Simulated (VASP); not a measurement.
Set up this calculation in VASP 6.6.1, as the native input.

- Task: electric field gradients
- Functional: LDA
- Potentials or basis: VASP PAW LDA potentials, release 64 (Zr_sv)
- Cutoff: 520 eV
- k mesh: 16 × 16 × 16
- Occupations: fermi-dirac, width 0.03 eV
- Spin: no spin polarisation
- Dipole correction: no
- Further INCAR settings: ALGO = Normal; EDIFF = 1e-08; NBANDS = 12

The structure of Zr lies in POSCAR:

```
Zr
1.0
   -1.8281000000      1.8281000000      1.8100000000
    1.8281000000     -1.8281000000      1.8100000000
    1.8281000000      1.8281000000     -1.8100000000
Zr
1
Direct
    0.0000000000      0.0000000000      0.0000000000
```

This isn't the form of Zr at room conditions, which is hcp.

This cell differs from its parent crystal: equal xx and yy strain of +1 %.

These files were run (other wordings do the same):

INCAR

```
SYSTEM = Zr
PREC     = Accurate       ! precision mode
ENCUT    = 520            ! plane-wave cutoff, eV
EDIFF    = 1E-8           ! SCF threshold, eV
ISMEAR   = -1             ! smearing method
SIGMA    = 0.03           ! smearing width, eV
LREAL    = .FALSE.        ! projectors in reciprocal space
LASPH    = .TRUE.         ! aspherical terms in the spheres
NELM     = 80             ! most SCF steps
ALGO     = Normal         ! electronic algorithm
ISIF     = 2              ! what is computed and relaxed
LWAVE    = .FALSE.        ! write WAVECAR
LCHARG   = .FALSE.        ! write CHGCAR
GGA      = CA             ! functional
LEFG     = .TRUE.       
NBANDS   = 12             ! bands
```

KPOINTS

```
Automatic mesh
0
G
  16 16 16
  0 0 0
```

Potentials or basis: VASP PAW LDA potentials, release 64 (Zr_sv).

Run with:

```sh
$ cat potpaw_LDA.64/Zr_sv/POTCAR > POTCAR
$ mpirun -np 1 vasp_std > vasp.out
```

Results of the run:

The pressure is -10.8 GPa. The band gap on the k mesh is zero (bands 6 and 7 overlap by 1.73 eV) and the largest electric field gradient by atom is Zr +0.8 V/Å².

Caveat: the cell differs from its parent crystal (equal xx and yy strain of +1 %); the cell stands under tension; without QUAD_EFG the Cq values of the log hold for a quadrupole moment of 1 mb, not for the nuclei.

It took 23 s on 1 thread of Intel(R) Xeon(R) 6975P-C (Granite Rapids), on a shared host, peak memory 0.2 GiB.
